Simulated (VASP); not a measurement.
A run of VASP 6.6.1 is set up as follows.

File INCAR:

```
PREC = Accurate
ENCUT = 520
EDIFF = 1E-7
ISMEAR = -1
SIGMA = 0.05
LREAL = Auto
LASPH = True
NELM = 150
ALGO = Normal
ISIF = 2
LWAVE = False
LCHARG = True
ISPIN = 2
MAGMOM = 0 0 0 0 0 0 0 0 0 0 0 0 0 0 0 0 1
LORBIT = 11
GGA = PE
LELF = True
LVHAR = True
NBANDS = 52
```

KPOINTS

```
Automatic mesh
0
Gamma
  2 2 2
```

The input POSCAR:

```
Si16N
1.0
    0.0000000000      5.4300000000      5.4300000000
    5.4300000000      0.0000000000      5.4300000000
    5.4300000000      5.4300000000      0.0000000000
Si N
16 1
Direct
    0.0105582637     -0.0133560003     -0.0106781410
    0.1118037642      0.1215987158      0.1271683784
   -0.0130481262     -0.0342310488      0.4975242831
    0.1497418762      0.0845624650      0.6158829856
    0.0025574952      0.4952411276     -0.0067353879
    0.1321700143      0.6111312727      0.1219288366
    0.0149064601      0.4601425177      0.4959958921
    0.1301654898      0.5954927556      0.6207826639
    0.4807034240      0.0124447784      0.0346400050
    0.6377786674      0.1225489540      0.1342581407
    0.5447260947     -0.0392009369      0.4989914212
    0.6256147932      0.1783078282      0.6747835946
    0.5061655827      0.4963971645     -0.0095867496
    0.6294707125      0.6415413427      0.0959584447
    0.4946719919      0.5185834303      0.4690934790
    0.6404916727      0.5929873115      0.6162304129
    0.7137711236      0.9730074220      0.5839973409
```

Potentials or basis: VASP PAW PBE potentials, release 64 (Si, N).

Command:

```sh
$ cat potpaw_PBE.64/Si/POTCAR potpaw_PBE.64/N/POTCAR > POTCAR
$ mpirun -np 1 vasp_std > vasp.out
```

(1) What does it give for the largest force?

(2) What does it give for the pressure?

## Answers

(1) 0.045 eV/Å.

(2) 3.6 GPa.

Caveat: the k points lie up to 0.50 Å⁻¹ apart.

Run time: the PBE single point behind this (17 atoms in its input) took 9.3 min of wall time on one MPI rank of Intel Xeon Platinum 8259CL (Skylake/Cascade Lake). The host was shared with other jobs.
